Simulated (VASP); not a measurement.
# Ti2Zn (Cm) in VASP: single point with LDA

Aim: the single point of Ti2Zn with LDA.

Program: VASP 6.6.1. These are calculated values, not measurements. Logs are shortened: lines on timing, memory, paths and dates and some standing lists are left out, and cuts for length are marked.

**1. The cell of the first run**

Symmetry: Cm, No. 8, monoclinic system. The conventional cell has a = 4.272 Å, b = 4.272 Å, c = 5.707 Å, α = 90.00°, β = 111.98°, γ = 90.00°. Ti (site symmetry m) has 9 Ti at 2.67 to 3.55 Å and 5 Zn at 2.71 to 3.39 Å within 3.6 Å. Ti (site symmetry m) has 4 Zn at 2.61 to 2.78 Å and 8 Ti at 2.67 to 3.02 Å within 3.4 Å. Within 3.4 Å of Zn (site symmetry m) lie 9 Ti at 2.61 to 3.39 Å and 4 Zn at 3.02 Å.

**2. Single point, LDA (shortest bond scaled by 1.1)**

INCAR

```
PREC = Accurate
ENCUT = 520
EDIFF = 1E-6
ISMEAR = -1
SIGMA = 0.05
LREAL = F
LASPH = T
NELM = 60
ALGO = Normal
ISIF = 2
LWAVE = F
LCHARG = F
GGA = CA
NBANDS = 25
```

KPOINTS

```
regular mesh
0
Gamma
  14 14 14
```

POSCAR

```
Ti2Zn
1.0
   -1.5105126600      1.5105126600      5.2921710000
    1.5105126600     -1.5105126600      5.2921710000
    1.5105126600      1.5105126600     -5.2921710000
Ti Zn
2 1
Direct
    0.6969269790      0.6969269790      0.0500000000
    0.3362600200      0.3362600200      0.0000000000
   -0.0331869990     -0.0331869990     -0.0500000000
```

Potentials or basis: VASP PAW LDA potentials, release 64 (Ti_sv, Zn).

On the command line:

```bash
$ cat potpaw_LDA.64/Ti_sv/POTCAR potpaw_LDA.64/Zn/POTCAR > POTCAR
$ mpirun -np 1 vasp_std > vasp.out
```

OUTCAR:

```text
PREC = Accurate
   ENCUT = 520
   EDIFF = 1E-6
   ISMEAR = -1
   LREAL = F
   LASPH = T
   NELM = 60
   ISIF = 2
   GGA = CA

 ion  position               nearest neighbor table
   1  0.697  0.697  0.050-   2 2.67   3 2.71   2 2.76   2 2.76   2 2.84   3 2.87   3 2.87
   2  0.336  0.336  0.000-   3 2.61   1 2.67   3 2.70   3 2.70   1 2.76   1 2.76   3 2.78   1 2.84

   3  0.967  0.967  0.950-   2 2.61   2 2.70   2 2.70   1 2.71   2 2.78   1 2.87   1 2.87

  LATTYP: Found a body centered tetragonal cell.
 ALAT       =     3.0210253200
 C/A-ratio  =     3.5035595134

  Lattice vectors:

 A1 = (  -1.5105126600,   1.5105126600,   5.2921710000)
 A2 = (   1.5105126600,  -1.5105126600,   5.2921710000)
 A3 = (   1.5105126600,   1.5105126600,  -5.2921710000)

Analysis of symmetry for initial positions (statically):
=====================================================================
 Subroutine PRICEL returns:
 Original cell was already a primitive cell.

 Routine SETGRP: Setting up the symmetry group for a
 body centered tetragonal supercell.

 Subroutine GETGRP returns: Found  2 space group operations
 (whereof  2 operations were pure point group operations)
 out of a pool of 16 trial point group operations.

The static configuration has the point symmetry C_1h.

Analysis of symmetry for dynamics (positions and initial velocities):
=====================================================================
 Subroutine PRICEL returns:
 Original cell was already a primitive cell.

 Routine SETGRP: Setting up the symmetry group for a
 body centered tetragonal supercell.

 Subroutine GETGRP returns: Found  2 space group operations
 (whereof  2 operations were pure point group operations)
 out of a pool of 16 trial point group operations.

The dynamic configuration has the point symmetry C_1h.

 Subroutine INISYM returns: Found  2 space group operations
 (whereof  2 operations are pure point group operations),
 and found     1 'primitive' translations

----------------------------------------------------------------------------------------

                                     Primitive cell

  volume of cell :      48.2995

  direct lattice vectors                    reciprocal lattice vectors
    -1.510512660  1.510512660  5.292171000     0.000000000  0.331013445  0.094479184
     1.510512660 -1.510512660  5.292171000     0.331013445  0.000000000  0.094479184
     1.510512660  1.510512660 -5.292171000     0.331013445  0.331013445  0.000000000

  length of vectors
     5.707045723  5.707045723  5.707045723     0.344232795  0.344232795  0.468123704

  position of ions in fractional coordinates (direct lattice)
     0.696926979  0.696926979  0.050000000
     0.336260020  0.336260020  0.000000000
     0.966813001  0.966813001  0.950000000

  ion indices of the primitive-cell ions
   primitive index   ion index
                 1           1
                 2           2
                 3           3

----------------------------------------------------------------------------------------

 KPOINTS: regular mesh

Automatic generation of k-mesh.
 Grid dimensions read from file:
 generate k-points for:   14   14   14

 Generating k-lattice:

  Cartesian coordinates                     Fractional coordinates (reciprocal lattice)
     0.000000000  0.023643818  0.006748513     0.071428571 -0.000000000  0.000000000
     0.023643818  0.000000000  0.006748513    -0.000000000  0.071428571  0.000000000
     0.023643818  0.023643818  0.000000000     0.000000000  0.000000000  0.071428571

  Length of vectors
     0.024588057  0.024588057  0.033437407

  Shift w.r.t. Gamma in fractional coordinates (k-lattice)
     0.000000000  0.000000000  0.000000000

 Subroutine IBZKPT returns following result:
 ===========================================

 Found    744 irreducible k-points:

 Following reciprocal coordinates:
            Coordinates               Weight
  0.000000  0.000000  0.000000      1.000000
  0.071429  0.000000 -0.000000      4.000000
  0.000000  0.071429 -0.071429      4.000000
  0.142857  0.000000 -0.000000      4.000000
  0.000000  0.142857 -0.142857      4.000000
  0.214286 -0.000000  0.000000      4.000000
[... 16 lines left out ...]
  0.214286  0.071429  0.000000      4.000000
  0.000000  0.285714 -0.071429      4.000000
 [... further k-points ...]
   k-points           NKPTS =    744   k-points in BZ     NKDIM =    744   number of bands    NBANDS=     25
   number of dos      NEDOS =    301   number of ions     NIONS =      3
   total plane-waves  NPLWV =  74088
   dimension x,y,z NGX =    42 NGY =   42 NGZ =   42
   dimension x,y,z NGXF=    84 NGYF=   84 NGZF=   84
   ions per type =               2   1
   NGX,Y,Z   is equivalent  to a cutoff of  12.23, 12.23, 12.23 a.u.
   NGXF,Y,Z  is equivalent  to a cutoff of  24.47, 24.47, 24.47 a.u.
 SYSTEM =  unknown system
   PREC   = accura    normal or accurate (medium, high low for compatibility)
   ISTART =      0    job   : 0-new  1-cont  2-samecut
   ICHARG =      2    charge: 1-file 2-atom 10-const
   ISPIN  =      1    spin polarized calculation?
   LNONCOLLINEAR =      F non collinear calculations
   LSORBIT =      F    spin-orbit coupling
   LASPH  =      T    aspherical Exc in radial PAW
   ENCUT  =  520.0 eV  38.22 Ry    6.18 a.u.  10.61 10.61 10.61*2*pi/ulx,y,z
   NELM   =     60;   NELMIN=  2; NELMDL= -5     # of ELM steps
   EDIFF  = 0.1E-05   stopping-criterion for ELM
   LREAL  =      F    real-space projection
   EDIFFG = 0.1E-04   stopping-criterion for IOM
   NSW    =      0    number of steps for IOM
   IBRION =     -1    ionic relax: 0-MD 1-quasi-New 2-CG
   NFREE  =      0    steps in history (QN), initial steepest desc. (CG)
   ISIF   =      2    stress and relaxation
   ISYM   =      2    0-nonsym 1-usesym 2-fastsym
   POTIM  = 0.5000    time-step for ionic-motion
   TEBEG  =    0.0;   TEEND  =   0.0 temperature during run
   PSTRESS=    0.0 pullay stress
   NELECT =      36.0000    total number of electrons
   NUPDOWN=      -1.0000    fix difference up-down
   EMIN   =  10.00;   EMAX   =-10.00  energy-range for DOS
   EFERMI =   0.00;   METHOD = LEGACY
   ISMEAR =    -1;   SIGMA  =   0.05  broadening in eV -4-tet -1-fermi 0-gaus
   EFERMI_NEDOS =   21; number of points for ismear=-14 and -15
   IALGO  =     38    algorithm
   IMIX   =      4    mixing-type and parameters
     AMIX     =   0.40;   BMIX     =  1.00
     AMIX_MAG =   1.60;   BMIX_MAG =  1.00
  volume/ion in A,a.u.               =      16.10       108.65
  Fermi-wavevector in a.u.,A,eV,Ry     =   1.484322  2.804962 29.976517  2.203212
  Thomas-Fermi vector in A             =   2.597873
   LORBIT       =      0    0 simple, 1 ext, 2 COOP (PROOUT), +10 PAW based schemes
   GGA     = CA    functional components
   LHFCALC =     F    Hartree Fock is set to
   AEXX    =    0.0000 exact exchange contribution
   IVDW    =     0    specifies the selected vdW correction
   LEPSILON=     F    determine dielectric tensor
   LRPA    =     F    only Hartree local field effects (RPA)
 non-spin polarized calculation
  energy-cutoff  :      520.00
  volume of cell :       48.30
 maximum number of plane-waves:      1323
   NGX = 21   NGY = 21   NGZ = 21

 number of electron      35.9999997 magnetization

 Free energy of the ion-electron system (eV)
  ---------------------------------------------------
  ext. energy  EPLUGINS =         0.00000000
  ---------------------------------------------------
  free energy    TOTEN  =       -19.29221763 eV

  energy without entropy =      -19.26541615  energy(sigma->0) =      -19.27881689

 E-fermi :   6.6115     XC(G=0): -11.9835

 val. band max:        6.6114646874   @ k =  -0.3571  -0.3571   0.1429
 cond. band min:       6.6117375435   @ k =   0.3571   0.3571  -0.0000
 fundamental gap:      0.0002728561
 Fermi energy:         6.6114772609

 k-point     1 :       0.0000    0.0000    0.0000
  band No.  band energies     occupation
      1     -49.6072      2.00000
      2     -49.4256      2.00000
      3     -26.3885      2.00000
      4     -26.1425      2.00000
      5     -26.1383      2.00000
      6     -25.9761      2.00000
[... 17 lines left out ...]
     24       8.7576      0.00000
     25       9.1989      0.00000

 k-point     2 :       0.0714    0.0000   -0.0000
  band No.  band energies     occupation
      1     -49.6042      2.00000
      2     -49.4259      2.00000
      3     -26.3870      2.00000
      4     -26.1635      2.00000
      5     -26.1363      2.00000
      6     -25.9682      2.00000
[... 17 lines left out ...]
     24       8.9701      0.00000
     25       9.4300      0.00000

 k-point     3 :       0.0000    0.0714   -0.0714
  band No.  band energies     occupation
      1     -49.6042      2.00000
      2     -49.4259      2.00000
      3     -26.3873      2.00000
      4     -26.1631      2.00000
      5     -26.1364      2.00000
      6     -25.9687      2.00000
[... 17 lines left out ...]
     24       8.9814      0.00000
     25       9.4457      0.00000

 k-point     4 :       0.1429    0.0000   -0.0000
  band No.  band energies     occupation
      1     -49.5954      2.00000
      2     -49.4271      2.00000
      3     -26.3844      2.00000
      4     -26.2177      2.00000
      5     -26.1251      2.00000
      6     -25.9581      2.00000
[... 17 lines left out ...]
     24       9.2287      0.00000
     25       9.5534      0.00000

 k-point     5 :       0.0000    0.1429   -0.1429
  band No.  band energies     occupation
      1     -49.5954      2.00000
      2     -49.4271      2.00000
      3     -26.3858      2.00000
      4     -26.2165      2.00000
      5     -26.1251      2.00000
      6     -25.9602      2.00000
[... 17 lines left out ...]
     24       9.2508      0.00000
     25       9.5170      0.00000

 k-point     6 :       0.2143   -0.0000    0.0000
  band No.  band energies     occupation
      1     -49.5820      2.00000
      2     -49.4294      2.00000
      3     -26.3858      2.00000
      4     -26.2833      2.00000
      5     -26.1075      2.00000
      6     -25.9689      2.00000
[... 17 lines left out ...]
     24       9.4132      0.00000
     25       9.5477      0.00000
[... 393 lines left out ...]
 k-point    21 :       0.0714    0.1429   -0.2143
  band No.  band energies     occupation
      1     -49.5925      2.00000
      2     -49.4273      2.00000
      3     -26.3838      2.00000
      4     -26.2122      2.00000
      5     -26.1461      2.00000
      6     -25.9627      2.00000
[... 17 lines left out ...]
     24       9.1409      0.00000
     25       9.6085      0.00000

 k-point    22 :       0.2143   -0.0000   -0.1429
  band No.  band energies     occupation
      1     -49.5925      2.00000
      2     -49.4273      2.00000
      3     -26.3828      2.00000
      4     -26.2123      2.00000
      5     -26.1475      2.00000
      6     -25.9541      2.00000
[... 17 lines left out ...]
     24       9.1050      0.00000
     25       9.5306      0.00000

 k-point    23 :       0.2143    0.0714    0.0000
  band No.  band energies     occupation
      1     -49.5792      2.00000
      2     -49.4295      2.00000
      3     -26.3817      2.00000
      4     -26.2795      2.00000
      5     -26.1292      2.00000
      6     -25.9744      2.00000
[... 17 lines left out ...]
     24       9.3472      0.00000
     25       9.5332      0.00000

 k-point    24 :       0.0000    0.2857   -0.0714
  band No.  band energies     occupation
      1     -49.5793      2.00000
      2     -49.4294      2.00000
      3     -26.3823      2.00000
      4     -26.2794      2.00000
      5     -26.1290      2.00000
      6     -25.9692      2.00000
[... 17 lines left out ...]
     24       9.3922      0.00000
     25       9.6402      0.00000

 [... further k-points ...]

------------------------ aborting loop because EDIFF is reached ----------------------------------------

  FORCE on cell =-STRESS in cart. coord.  units (eV):
  Direction    XX          YY          ZZ          XY          YZ          ZX
  --------------------------------------------------------------------------------------
  -------------------------------------------------------------------------------------
  Total       -1.7472433     -1.7472433     -1.3733225      0.0998620      0.3554884      0.3554884
  in kB      -57.9590636    -57.9590636    -45.5554691      3.3125940     11.7921620     11.7921606
  external PRESSURE =     -53.8245321 kB  Pullay stress =       0.0000000 kB

 VOLUME and BASIS-vectors are now :
 -----------------------------------------------------------------------------
  energy-cutoff  :      520.00
  volume of cell :       48.30
      direct lattice vectors                 reciprocal lattice vectors
    -1.510512660  1.510512660  5.292171000     0.000000000  0.331013445  0.094479184
     1.510512660 -1.510512660  5.292171000     0.331013445  0.000000000  0.094479184
     1.510512660  1.510512660 -5.292171000     0.331013445  0.331013445  0.000000000

 POSITION                                       TOTAL-FORCE (eV/Angst)
 -----------------------------------------------------------------------------------
      0.07553      0.07553      7.11190        -0.530169     -0.530169     -0.705011
      0.00000      0.00000      3.55909         0.066970      0.066970      0.120740
      1.43499      1.43499      5.20552         0.463199      0.463199      0.584271
 -----------------------------------------------------------------------------------
    total drift:                                0.000092      0.000092      0.000552

  FREE ENERGIE OF THE ION-ELECTRON SYSTEM (eV)
  ---------------------------------------------------
  free  energy   TOTEN  =       -19.2922176309 eV

  energy  without entropy=      -19.2654161502  energy(sigma->0) =      -19.27881689
```

Run time: 19 min. Hardware: 1 thread of Intel Xeon 6975P-C (Granite Rapids), shared host; peak memory 0.88 GiB.

Results:

```yaml
Free_energy: -19.2922 eV
Pressure: -5.4 GPa
Largest_force: 1.029 eV/Å
Band_gap_on_the_k_mesh: zero (bands 18 and 19 overlap by 0.97 eV)
```

Forces in eV/Å, atoms in the order of the input:
```
Ti  -0.530 -0.530 -0.705
Ti   0.067  0.067  0.121
Zn   0.463  0.463  0.584
```

Stress tensor (GPa, compression positive):
```
-5.80  0.33  1.18
 0.33 -5.80  1.18
 1.18  1.18 -4.56
```

Caveat: the cell differs from its parent crystal (shortest bond scaled by 1.1); the cell stands under tension; forces of over 1 eV/Å act on the atoms, so gaps and moduli don't describe the material at rest.
